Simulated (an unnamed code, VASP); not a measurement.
# Mg11CdF24: VASP beside the unnamed code

```xyz
36
Lattice="4.6152 4.6152 0.0000 -4.6152 4.6152 0.0000 0.0000 0.0000 9.1434" Properties=species:S:1:pos:R:3 pbc="T T T"
Cd    2.3076    2.3076    1.5239
Mg    2.3076    2.3076    4.6349
Mg    2.3076    2.3076    7.5562
Mg   -2.3076    2.3076    1.5239
Mg   -2.3076    2.3076    4.5824
Mg   -2.3076    2.3076    7.6088
Mg    0.0000    0.0000   -0.0370
Mg    0.0000    0.0000    3.0848
Mg    0.0000    0.0000    6.0956
Mg    0.0000    4.6152   -0.0486
Mg    0.0000    4.6152    3.0964
Mg    0.0000    4.6152    6.0956
F     3.2665    3.2665   -0.1931
F     3.2665    3.2665    3.2409
F     3.2260    3.2260    6.0956
F    -1.3997    3.2155   -0.0060
F    -1.3997    3.2155    3.0538
F    -1.3918    3.2234    6.0956
F    -0.8269    5.4421    1.5239
F    -0.9109    5.5261    4.5886
F    -0.9109    5.5261    7.6025
F    -0.8986    0.8986    1.5239
F    -0.9223    0.9223    4.5988
F    -0.9223    0.9223    7.5923
F     1.3487    1.3487   -0.1931
F     1.3487    1.3487    3.2409
F     1.3892    1.3892    6.0956
F     1.3997    6.0149   -0.0060
F     1.3997    6.0149    3.0538
F     1.3918    6.0070    6.0956
F     0.8269    3.7883    1.5239
F     0.9109    3.7043    4.5886
F     0.9109    3.7043    7.6025
F    -3.7166    3.7166    1.5239
F    -3.6929    3.6929    4.5988
F    -3.6929    3.6929    7.5923
```

Alike in both runs: functional PBE; k mesh 3 × 3 × 2; occupations fermi-dirac, width 0.01 eV; no spin polarisation.

The unnamed code relaxed the structure, and its values are those at the end. VASP's run is a single point on that final structure, the one shown.

|  | VASP | unnamed code |
| --- | --- | --- |
| version | VASP 6.6.1 | unnamed code |
| potentials or method | VASP PAW PBE potentials, release 64 (Cd, Mg, F) | plane-wave PAW, scalar-relativistic |
| plane-wave cutoff (eV) | 520 | 420 |
| valence electrons in the cell | 202 | 298 |

VASP gave:

```
gap on the k mesh at the Fermi level (eV) : 5.97
pressure (GPa)                            : 8.5
rms of the force components (eV/Å)        : 0.030
```

Problem. Estimate the unnamed code's values.

Solution. gap on the k mesh at the Fermi level (eV): 6.01; pressure (GPa): 9.1; rms of the force components (eV/Å): 0.001.

VASP's potentials hold 202 valence electrons a cell and the unnamed code's 298, so a difference there can come from the potentials and not from the codes. The unnamed code's warnings: stress scf threshold loose.

Time and hardware:

- unnamed code: 271 s of wall time on 1 thread of an Arm Neoverse V1, started by `dft run input.yaml --threads 1 --pin off --max-ram 3072MiB --backend cpu --events-out ev --progress --plain --runs-dir out`.

Each time is that of a single run on a host shared with other jobs, which can slow it. The unnamed code's time covers its whole relaxation, of 5 steps. The unnamed code was a development build.
